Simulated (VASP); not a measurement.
Here is a VASP 6.6.1 calculation.

File POSCAR:

```
TiO2
1.0
    4.6019317318      0.0000000000      0.0000000000
    0.0000000000      5.5642750640      0.0000000000
    0.0000000000      0.0000000000      4.9174780403
Ti O
4 8
Direct
    0.5000000000      0.6685858255      0.7500000000
    0.0000000000      0.8314141745      0.2500000000
    0.5000000000      0.3314141745      0.2500000000
    0.0000000000      0.1685858255      0.7500000000
    0.7275911767      0.6163679017      0.0809487347
    0.2275911767      0.8836320983      0.9190512653
    0.7724088233      0.8836320983      0.5809487347
    0.2724088233      0.6163679017      0.4190512653
    0.7275911767      0.3836320983      0.5809487347
    0.2275911767      0.1163679017      0.4190512653
    0.7724088233      0.1163679017      0.0809487347
    0.2724088233      0.3836320983      0.9190512653
```

File INCAR.step1:

```
SYSTEM = TiO2
ALGO = Normal
EDIFF = 1E-4
ENCUT = 520
GGA = PE
ISMEAR = 0
KPAR = 4
LASPH = .True.
LCHARG = .False.
LDAU = .True.
LDAUJ = 0 0
LDAUL = 2 -1
LDAUTYPE = 2
LDAUU = 4 0
LMAXMIX = 4
LREAL = .False.
LWAVE = .True.
NBANDS = 60
NELM = 150
PREC = Accurate
SIGMA = 0.02
```

The input INCAR.step2:

```
SYSTEM = TiO2
ALGO = Normal
EDIFF = 1E-6
ENCUT = 520
ISIF = 2
ISMEAR = 0
ISTART = 1
KPAR = 4
LASPH = .True.
LCHARG = .False.
LDAU = .True.
LDAUJ = 0 0
LDAUL = 2 -1
LDAUPRINT = 1
LDAUTYPE = 2
LDAUU = 4 0
LMAXMIX = 4
LMIXTAU = .True.
LREAL = .False.
LWAVE = .False.
METAGGA = R2SCAN
NBANDS = 60
NELM = 150
PREC = Accurate
SIGMA = 0.02
```

The input KPOINTS:

```
k-points
0
Gamma
  6 4 6
  0 0 0
```

Potentials or basis: VASP PAW PBE potentials, release 64 (Ti_sv, O).

Run with:

```console
$ cat potpaw_PBE.64/Ti_sv/POTCAR potpaw_PBE.64/O/POTCAR > POTCAR
$ cp INCAR.step1 INCAR
$ mpirun -np 4 vasp_std > vasp.out
$ cp INCAR.step2 INCAR
$ mpirun -np 4 vasp_std > vasp.out
```

Q: Predict the band gap on the k mesh.

A: 3.45 eV (least direct gap 3.48 eV).

Q: Predict the largest force.

A: 0.198 eV/Å.

Q: Predict the pressure.

A: 1.8 GPa.

Eigenvalues of the final occupation matrices:
```
    site  spin  trace               eigenvalues
site 1 d     1   0.76  0.08 0.09 0.10 0.23 0.25
site 1 d     2   0.76  0.08 0.09 0.10 0.23 0.25
site 2 d     1   0.76  0.08 0.09 0.10 0.23 0.25
site 2 d     2   0.76  0.08 0.09 0.10 0.23 0.25
site 3 d     1   0.76  0.08 0.09 0.10 0.23 0.25
site 3 d     2   0.76  0.08 0.09 0.10 0.23 0.25
site 4 d     1   0.76  0.08 0.09 0.10 0.23 0.25
site 4 d     2   0.76  0.08 0.09 0.10 0.23 0.25
```

Caveat: the cell differs from its parent crystal (biaxial strain in the a-b plane: +1.0 %); the PAW data sets were made with another functional, which shifts forces and pressure a little. A k mesh can miss the band edges.

The r2SCAN+U single point behind this (12 atoms in its input) took 10 min of wall time on 4 MPI ranks of Intel Xeon Platinum 8259CL (Skylake/Cascade Lake). The host was shared with other jobs.
